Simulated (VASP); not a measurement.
Cu:

```
Cu
1.0
     1.43500    1.43500    1.43500
    -1.43500    1.43500    1.43500
    -1.43500   -1.43500    1.43500
Cu
1
Direct
  0.00000 0.00000 0.00000
```

This isn't the form of Cu at room conditions, which is fcc.

| Property | Result |
| --- | --- |
| Program | VASP 6.6.1 |
| Task | relaxation of cell and atoms |
| Functional | PBEsol |
| Potentials or basis | VASP PAW PBE potentials, release 64 (Cu) |
| Cutoff | 600 eV |
| k mesh | 11 × 11 × 11 |
| Occupations | fermi-dirac, width 0.05 eV |
| Spin | no spin polarisation |

At the start: pressure -5.2 GPa; volume 11.82 Å³/atom.

Task: How do energy, volume and symmetry change on relaxing?

Result: Over 3 steps the energy falls by 6.8 meV/atom and the volume is 11.41 Å³/atom (-3.4 %); space group Im-3m (No. 229, to 0.1 Å) before and after.

Step by step:
```tsv
step	energy change (eV)	largest force (eV/Å)	pressure (GPa)	volume (Å³)
1	0.0000	0.0000	-5.16	11.82
2	-0.0043	0.0000	3.50	11.18
3	-0.0068	0.0000	0.00	11.41
```

Final structure:
```yaml
crystal:
  lattice:
    - [1.41833, 1.41833, 1.41833]
    - [-1.41833, 1.41833, 1.41833]
    - [-1.41833, -1.41833, 1.41833]
  atoms:
    - { symbol: Cu, position: [0.00000, 0.00000, 0.00000] }
```

Caveat: the PAW data sets were made with another functional, which shifts forces and pressure a little.

Time and hardware: the PBEsol cell relaxation behind this took 18 s on one MPI rank of Intel Xeon 8481C. Launch command: `mpirun -np 1 vasp_std > vasp.out`. The host was shared with other jobs.
